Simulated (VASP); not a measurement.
Wanted: the native input for a VASP 6.6.1 run.

| Quantity | Value |
| --- | --- |
| Task | relaxation of cell and atoms |
| Functional | PBE |
| Potentials or basis | VASP PAW PBE potentials, release 64 (Li_sv, In_d) |
| Cutoff | 600 eV |
| k mesh | 10 × 10 × 8 |
| Occupations | fermi-dirac, width 0.15 eV |
| Spin | no spin polarisation |
| Dipole correction | no |
| Further INCAR settings | ALGO = Normal; EDIFF = 1e-07; IBRION = 2; EDIFFG = -0.001; NSW = 80; ISIF = 3 |

The structure of Li4In lies in POSCAR:

```
Li4In
1.0
    4.1107277978     -2.3593138490     -0.0003815700
    4.1107277978      2.3593138490     -0.0003815700
   -2.7675637367      0.0000000000      4.7553161052
Li In
4 1
Direct
    0.7946000129      0.7946000129      0.8849077968
    0.6033089203      0.6033089203      0.3096741734
    0.2053999871      0.2053999871      0.1150922032
    0.3966910797      0.3966910797      0.6903258266
    0.0000000000      0.0000000000      0.5000000000
```

One way to write it, as run:

INCAR

```
PREC = Accurate
ENCUT = 600
EDIFF = 1E-7
ISMEAR = -1
SIGMA = 0.15
LREAL = False
LASPH = True
NELM = 100
ALGO = Normal
ISIF = 3
LWAVE = False
LCHARG = False
GGA = PE
IBRION = 2
NSW = 80
EDIFFG = -0.001
```

KPOINTS

```
Automatic mesh
0
Gamma
  10 10 8
```

Potentials or basis: VASP PAW PBE potentials, release 64 (Li_sv, In_d).

Command:

```bash
$ cat potpaw_PBE.64/Li_sv/POTCAR potpaw_PBE.64/In_d/POTCAR > POTCAR
$ mpirun -np 1 vasp_std > vasp.out
```

Results of the run:

```
Relaxed volume                        : 18.42 Å³/atom
Relaxed cell                          : a = 4.734 Å, b = 4.734 Å, c = 5.477 Å, α = 115.60°, β = 115.60°, γ = 59.99°
Space group after relaxing (to 0.1 Å) : R-3m (No. 166)
Energy gained by relaxing             : 0.0 meV/atom
Ionic steps                           : 10
Pressure after relaxing               : 0.0 GPa
Band gap on the k mesh                : zero (an odd number of electrons rules out a gap without spin polarisation)
```

Caveat: the cutoff is under 1.25 times the usual one of these potentials, so pressure, stress and relaxed cells hold a basis-set (Pulay) error; spin-orbit coupling is left out, which moves the levels of the heavy elements.

Wall time 18 min on 1 thread of Intel(R) Xeon(R) 6975P-C (Granite Rapids), with other jobs on the host, peak memory 0.57 GiB.
